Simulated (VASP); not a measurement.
# Fe (Im-3m) in VASP: notebook

Runs on Fe. Level: LDA. Tasks: single point.

Everything below comes from runs of VASP 6.6.1. Logs are shortened: lines on timing, memory, paths and dates and some standing lists are left out, and cuts for length are marked.

### 1 The cell of the first run

The structure is cubic, space group Im-3m (No. 229). Conventional cell: a = 2.700 Å, b = 2.700 Å, c = 2.700 Å, α = 90.00°, β = 90.00°, γ = 90.00°. Fe (site symmetry m-3m) has 14 Fe at 2.34 to 2.70 Å within 3.1 Å.

### 2 Single point, LDA

The input, INCAR:

```
SYSTEM = Fe
ALGO = Normal
EDIFF = 1E-6
ENCUT = 600
GGA_COMPAT = .False.
ISIF = 2
ISMEAR = -1
LASPH = .True.
LCHARG = .False.
LREAL = .False.
LWAVE = .False.
NBANDS = 10
NELM = 120
PREC = Accurate
SIGMA = 0.6
```

The input, KPOINTS:

```
k-points
0
Gamma
  16 16 16
  0 0 0
```

The input, POSCAR:

```
Fe
1.0
   -1.3498227879      1.3498227879      1.3498227879
    1.3498227879     -1.3498227879      1.3498227879
    1.3498227879      1.3498227879     -1.3498227879
Fe
1
Direct
    0.0000000000      0.0000000000      0.0000000000
```

Potentials or basis: VASP PAW LDA potentials, release 64 (Fe).

Launch:

```sh
> cat potpaw_LDA.64/Fe/POTCAR > POTCAR
> mpirun -np 1 vasp_std > vasp.out
```

OUTCAR:

```text
SYSTEM = Fe
   EDIFF = 1E-6
   ENCUT = 600
   ISIF = 2
   ISMEAR = -1
   LASPH = .True.
   LREAL = .False.
   NELM = 120
   PREC = Accurate

 ion  position               nearest neighbor table
   1  0.000  0.000  0.000-

  LATTYP: Found a body centered cubic cell.
 ALAT       =     2.6996455758

  Lattice vectors:

 A1 = (  -1.3498227879,   1.3498227879,   1.3498227879)
 A2 = (   1.3498227879,  -1.3498227879,   1.3498227879)
 A3 = (   1.3498227879,   1.3498227879,  -1.3498227879)

Analysis of symmetry for initial positions (statically):
=====================================================================
 Subroutine PRICEL returns:
 Original cell was already a primitive cell.

 Routine SETGRP: Setting up the symmetry group for a
 body centered cubic supercell.

 Subroutine GETGRP returns: Found 48 space group operations
 (whereof 48 operations were pure point group operations)
 out of a pool of 48 trial point group operations.

The static configuration has the point symmetry O_h .

Analysis of symmetry for dynamics (positions and initial velocities):
=====================================================================
 Subroutine PRICEL returns:
 Original cell was already a primitive cell.

 Routine SETGRP: Setting up the symmetry group for a
 body centered cubic supercell.

 Subroutine GETGRP returns: Found 48 space group operations
 (whereof 48 operations were pure point group operations)
 out of a pool of 48 trial point group operations.

The dynamic configuration has the point symmetry O_h .

 Subroutine INISYM returns: Found 48 space group operations
 (whereof 48 operations are pure point group operations),
 and found     1 'primitive' translations

----------------------------------------------------------------------------------------

                                     Primitive cell

  volume of cell :       9.8376

  direct lattice vectors                    reciprocal lattice vectors
    -1.349822788  1.349822788  1.349822788     0.000000000  0.370418995  0.370418995
     1.349822788 -1.349822788  1.349822788     0.370418995  0.000000000  0.370418995
     1.349822788  1.349822788 -1.349822788     0.370418995  0.370418995  0.000000000

  length of vectors
     2.337961650  2.337961650  2.337961650     0.523851566  0.523851566  0.523851566

  position of ions in fractional coordinates (direct lattice)
     0.000000000  0.000000000  0.000000000

  ion indices of the primitive-cell ions
   primitive index   ion index
                 1           1

----------------------------------------------------------------------------------------

 KPOINTS: k-points

Automatic generation of k-mesh.
 Grid dimensions read from file:
 generate k-points for:   16   16   16

 Generating k-lattice:

  Cartesian coordinates                     Fractional coordinates (reciprocal lattice)
     0.000000000  0.023151187  0.023151187     0.062500000  0.000000000  0.000000000
     0.023151187  0.000000000  0.023151187     0.000000000  0.062500000  0.000000000
     0.023151187  0.023151187  0.000000000     0.000000000  0.000000000  0.062500000

  Length of vectors
     0.032740723  0.032740723  0.032740723

  Shift w.r.t. Gamma in fractional coordinates (k-lattice)
     0.000000000  0.000000000  0.000000000

 Subroutine IBZKPT returns following result:
 ===========================================

 Found    145 irreducible k-points:

 Following reciprocal coordinates:
            Coordinates               Weight
  0.000000  0.000000  0.000000      1.000000
  0.062500  0.000000  0.000000     12.000000
  0.125000  0.000000  0.000000     12.000000
  0.187500  0.000000  0.000000     12.000000
  0.250000  0.000000  0.000000     12.000000
  0.312500  0.000000  0.000000     12.000000
[... 16 lines left out ...]
  0.187500  0.187500  0.000000     24.000000
  0.250000  0.187500  0.000000     48.000000
 [... further k-points ...]
   k-points           NKPTS =    145   k-points in BZ     NKDIM =    145   number of bands    NBANDS=     10
   number of dos      NEDOS =    301   number of ions     NIONS =      1
   total plane-waves  NPLWV =   8000
   dimension x,y,z NGX =    20 NGY =   20 NGZ =   20
   dimension x,y,z NGXF=    40 NGYF=   40 NGZF=   40
   ions per type =               1
   NGX,Y,Z   is equivalent  to a cutoff of  14.22, 14.22, 14.22 a.u.
   NGXF,Y,Z  is equivalent  to a cutoff of  28.44, 28.44, 28.44 a.u.
 SYSTEM =  Fe
   PREC   = accura    normal or accurate (medium, high low for compatibility)
   ISTART =      0    job   : 0-new  1-cont  2-samecut
   ICHARG =      2    charge: 1-file 2-atom 10-const
   ISPIN  =      1    spin polarized calculation?
   LNONCOLLINEAR =      F non collinear calculations
   LSORBIT =      F    spin-orbit coupling
   LASPH  =      T    aspherical Exc in radial PAW
   ENCUT  =  600.0 eV  44.10 Ry    6.64 a.u.   4.67  4.67  4.67*2*pi/ulx,y,z
   NELM   =    120;   NELMIN=  2; NELMDL= -5     # of ELM steps
   EDIFF  = 0.1E-05   stopping-criterion for ELM
   LREAL  =      F    real-space projection
   EDIFFG = 0.1E-04   stopping-criterion for IOM
   NSW    =      0    number of steps for IOM
   IBRION =     -1    ionic relax: 0-MD 1-quasi-New 2-CG
   NFREE  =      0    steps in history (QN), initial steepest desc. (CG)
   ISIF   =      2    stress and relaxation
   ISYM   =      2    0-nonsym 1-usesym 2-fastsym
   POTIM  = 0.5000    time-step for ionic-motion
   TEBEG  =    0.0;   TEEND  =   0.0 temperature during run
   PSTRESS=    0.0 pullay stress
   NELECT =       8.0000    total number of electrons
   NUPDOWN=      -1.0000    fix difference up-down
   EMIN   =  10.00;   EMAX   =-10.00  energy-range for DOS
   EFERMI =   0.00;   METHOD = LEGACY
   ISMEAR =    -1;   SIGMA  =   0.60  broadening in eV -4-tet -1-fermi 0-gaus
   EFERMI_NEDOS =   21; number of points for ismear=-14 and -15
   IALGO  =     38    algorithm
   IMIX   =      4    mixing-type and parameters
     AMIX     =   0.40;   BMIX     =  1.00
     AMIX_MAG =   1.60;   BMIX_MAG =  1.00
  volume/ion in A,a.u.               =       9.84        66.39
  Fermi-wavevector in a.u.,A,eV,Ry     =   1.528064  2.887621 31.769306  2.334978
  Thomas-Fermi vector in A             =   2.635874
   LORBIT       =      0    0 simple, 1 ext, 2 COOP (PROOUT), +10 PAW based schemes
   GGA     = CA    functional components
   LHFCALC =     F    Hartree Fock is set to
   AEXX    =    0.0000 exact exchange contribution
   IVDW    =     0    specifies the selected vdW correction
   LEPSILON=     F    determine dielectric tensor
   LRPA    =     F    only Hartree local field effects (RPA)
 non-spin polarized calculation
  energy-cutoff  :      600.00
  volume of cell :        9.84
 maximum number of plane-waves:       370
   NGX =  9   NGY =  9   NGZ =  9

 number of electron       8.0000004 magnetization

 Free energy of the ion-electron system (eV)
  ---------------------------------------------------
  ext. energy  EPLUGINS =         0.00000000
  ---------------------------------------------------
  free energy    TOTEN  =       -10.17593273 eV

  energy without entropy =       -8.24856750  energy(sigma->0) =       -9.21225012

 E-fermi :   7.4338     XC(G=0): -14.2697

 val. band max:        7.4285647117   @ k =   0.0625   0.0625   0.0000
 cond. band min:       7.4417861064   @ k =   0.3750   0.2500   0.0000
 fundamental gap:      0.0132213947
 Fermi energy:         7.4338145006

 k-point     1 :       0.0000    0.0000    0.0000
  band No.  band energies     occupation
      1      -1.8800      2.00000
      2       5.4800      1.92580
      3       5.4800      1.92580
      4       5.4800      1.92580
      5       7.4043      1.02460
      6       7.4043      1.02460
      7      33.6838      0.00000
      8      33.6838      0.00000
      9      33.6838      0.00000
     10      39.9766      0.00000

 k-point     2 :       0.0625    0.0000    0.0000
  band No.  band energies     occupation
      1      -1.6977      2.00000
      2       5.4196      1.93267
      3       5.4725      1.92669
      4       5.5919      1.91126
      5       7.3402      1.07787
      6       7.4091      1.02059
      7      32.7792      0.00000
      8      33.4995      0.00000
      9      33.6582      0.00000
     10      39.4576      0.00000

 k-point     3 :       0.1250    0.0000    0.0000
  band No.  band energies     occupation
      1      -1.1672      2.00000
      2       5.2502      1.94880
      3       5.4301      1.93152
      4       5.9177      1.85201
      5       7.1981      1.19392
      6       7.4252      1.00716
      7      30.6675      0.00000
      8      32.7916      0.00000
      9      33.5935      0.00000
     10      39.0624      0.00000

 k-point     4 :       0.1875    0.0000    0.0000
  band No.  band energies     occupation
      1      -0.3454      2.00000
      2       5.0036      1.96577
      3       5.3256      1.94215
      4       6.4264      1.68557
      5       7.0946      1.27542
      6       7.4564      0.98119
      7      27.9944      0.00000
      8      31.5515      0.00000
      9      33.5142      0.00000
     10      36.6803      0.00000
[... 222 lines left out ...]
 k-point    22 :       0.4375    0.1250    0.0000
  band No.  band energies     occupation
      1       2.4613      1.99950
      2       4.0936      1.99239
      3       6.2035      1.77200
      4       7.3449      1.07392
      5       8.0717      0.51340
      6      10.7454      0.00799
      7      16.6850      0.00000
      8      24.6506      0.00000
      9      28.8348      0.00000
     10      34.8481      0.00000

 k-point    23 :       0.1875    0.1875    0.0000
  band No.  band energies     occupation
      1       1.9669      1.99978
      2       4.4986      1.98510
      3       4.7388      1.97784
      4       6.9820      1.35967
      5       7.7085      0.77499
      6       8.4686      0.30257
      7      23.7863      0.00000
      8      24.8922      0.00000
      9      31.1300      0.00000
     10      35.1205      0.00000

 k-point    24 :       0.2500    0.1875    0.0000
  band No.  band energies     occupation
      1       2.6416      1.99932
      2       4.2759      1.98970
      3       4.8329      1.97413
      4       7.0989      1.27207
      5       7.7929      0.70938
      6       9.5295      0.05904
      7      21.3601      0.00000
      8      23.5201      0.00000
      9      30.0033      0.00000
     10      35.3935      0.00000

 [... further k-points ...]
[... 5 lines left out ...]
  --------------------------------------------------------------------------------------
  -------------------------------------------------------------------------------------
  Total        1.0102036      1.0102036      1.0102036      0.0000000      0.0000000     -0.0000000
  in kB      164.5239981    164.5239981    164.5239981      0.0000000      0.0000000     -0.0000000
  external PRESSURE =     164.5239981 kB  Pullay stress =       0.0000000 kB

 VOLUME and BASIS-vectors are now :
 -----------------------------------------------------------------------------
  energy-cutoff  :      600.00
  volume of cell :        9.84
      direct lattice vectors                 reciprocal lattice vectors
    -1.349822788  1.349822788  1.349822788     0.000000000  0.370418995  0.370418995
     1.349822788 -1.349822788  1.349822788     0.370418995  0.000000000  0.370418995
     1.349822788  1.349822788 -1.349822788     0.370418995  0.370418995  0.000000000

 POSITION                                       TOTAL-FORCE (eV/Angst)
 -----------------------------------------------------------------------------------
      0.00000      0.00000      0.00000         0.000000      0.000000      0.000000
 -----------------------------------------------------------------------------------
    total drift:                                0.000000      0.000000      0.000000

  FREE ENERGIE OF THE ION-ELECTRON SYSTEM (eV)
  ---------------------------------------------------
  free  energy   TOTEN  =       -10.1759327302 eV

  energy  without entropy=       -8.2485675041  energy(sigma->0) =       -9.21225012
```

It took 6.3 s on 1 thread of Intel Xeon 6975P-C (Granite Rapids), shared host; peak memory 0.13 GiB.

Results:

```
Free energy            : -10.1759 eV
Pressure               : 16.5 GPa
Band gap on the k mesh : zero (band 4 reaches 8.64 eV, above the bottom of band 5 at 6.33 eV)
```

Caveat: the run has no spin polarisation. Spin polarisation is off, so any magnetic state and its effect on volume and gap are missing.

(Continued in part 2 of 2.)
